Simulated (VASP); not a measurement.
A run of VASP 6.6.1 is set up as follows.

File INCAR:

```
PREC = Accurate ; ENCUT = 520
EDIFF = 1E-7 ; ISMEAR = 0
SIGMA = 0.1 ; LREAL = False
LASPH = True ; NELM = 60
ALGO = Normal ; ISIF = 2
LWAVE = False ; LCHARG = False
GGA = PE ; NBANDS = 27
```

KPOINTS

```
regular mesh
0
Gamma
  12 12 4
```

Contents of POSCAR:

```
SnSe4
1.0
    4.7866940876      0.0000000000      0.0000000000
   -2.3933470438      4.1453986800      0.0000000000
    0.0000000000      0.0000000000     10.2807359872
Sn Se
1 4
Direct
    0.0000000000      0.0000000000      0.0000000000
    0.0000000000      0.0000000000      0.5000000000
    0.0000000000      0.0000000000      0.2709242579
    0.0000000000      0.0000000000      0.7290757421
    0.3333333333      0.6666666667      0.0000000000
```

Potentials or basis: VASP PAW PBE potentials, release 64 (Sn_d, Se).

Command:

```sh
$ cat potpaw_PBE.64/Sn_d/POTCAR potpaw_PBE.64/Se/POTCAR > POTCAR
$ mpirun -np 1 vasp_std > vasp.out
```

Problem. What does it give for the band gap on the k mesh?

Solution. Zero (bands 19 and 20 overlap by 0.32 eV).

Problem. Estimate the pressure.

Solution. 0.0 GPa.

Problem. Predict the largest force.

Solution. 0.010 eV/Å.

Forces on the atoms (eV/Å):
```
Sn   0.000  0.000  0.000
Se   0.000  0.000  0.000
Se   0.000  0.000 -0.010
Se   0.000  0.000  0.010
Se   0.000  0.000  0.000
```

Caveat: semilocal functionals underestimate gaps, and a narrow one can read as zero; spin-orbit coupling is left out, which moves the levels of the heavy elements.

The PBE single point behind this (5 atoms in its input) needed 2.6 min of wall time on one MPI rank of Intel Xeon 6975P-C (Granite Rapids). The host was shared, so the time is rough.
